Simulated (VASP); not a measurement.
Input of a VASP 6.6.1 run:

The input POSCAR:

```
CsCl
1.0
    4.1399691800      0.0000000000      0.0000000000
    0.0000000000      4.1399691800      0.0000000000
    0.0000000000      0.0000000000      4.1399691800
Cs Cl
1 1
Direct
    0.0000000000      0.0000000000      0.0000000000
    0.5000000000      0.5000000000      0.5000000000
```

Contents of INCAR.step1:

```
PREC     = Accurate       # precision mode
ENCUT    = 500            # plane-wave cutoff, eV
ISMEAR   = -1             # smearing method
SIGMA    = 0.02           # smearing width, eV
LREAL    = F              # projectors in reciprocal space
LASPH    = T              # aspherical terms in the spheres
NELM     = 120            # most SCF steps
GGA      = PE             # functional
ALGO     = Normal         # electronic algorithm
EDIFF    = 1E-5           # SCF threshold, eV
LWAVE    = T              # write WAVECAR
LCHARG   = F              # write CHGCAR
GGA_COMPAT= F            
IBRION   = 2              # ionic algorithm
EDIFFG   = -0.01          # ionic threshold
NELMIN   = 4            
NSW      = 100            # ionic steps
```

Contents of INCAR.step2:

```
PREC     = Accurate       # precision mode
ENCUT    = 500            # plane-wave cutoff, eV
EDIFF    = 1E-7           # SCF threshold, eV
ISMEAR   = -1             # smearing method
SIGMA    = 0.02           # smearing width, eV
LREAL    = F              # projectors in reciprocal space
LASPH    = T              # aspherical terms in the spheres
NELM     = 120            # most SCF steps
ALGO     = Normal         # electronic algorithm
ISIF     = 2              # what is computed and relaxed
LWAVE    = F              # write WAVECAR
LCHARG   = F              # write CHGCAR
METAGGA  = R2SCAN         # meta-GGA
LMIXTAU  = T            
IBRION   = 2              # ionic algorithm
NSW      = 50             # ionic steps
EDIFFG   = -0.01          # ionic threshold
ISTART   = 1            
GGA_COMPAT= F            
NELMIN   = 4
```

Contents of KPOINTS:

```
regular mesh
0
Gamma
  8 8 8
```

Potentials or basis: VASP PAW PBE potentials, release 64 (Cs_sv, Cl).

Command:

```bash
$ cat potpaw_PBE.64/Cs_sv/POTCAR potpaw_PBE.64/Cl/POTCAR > POTCAR
$ cp INCAR.step1 INCAR
$ mpirun -np 1 vasp_std > vasp.out
$ cp INCAR.step2 INCAR
$ mpirun -np 1 vasp_std > vasp.out
```

(1) What does it give for the band gap on the k mesh?

Results:

(1) 5.91 eV.

Caveat: the relaxation stopped at its first step, so nothing moved; spin-orbit coupling is left out, which moves the levels of the heavy elements.

The r2SCAN relaxation behind this (2 atoms in its input) took 49 s on one MPI rank of AMD EPYC 9R45 (Zen 5). The host was shared with other jobs.
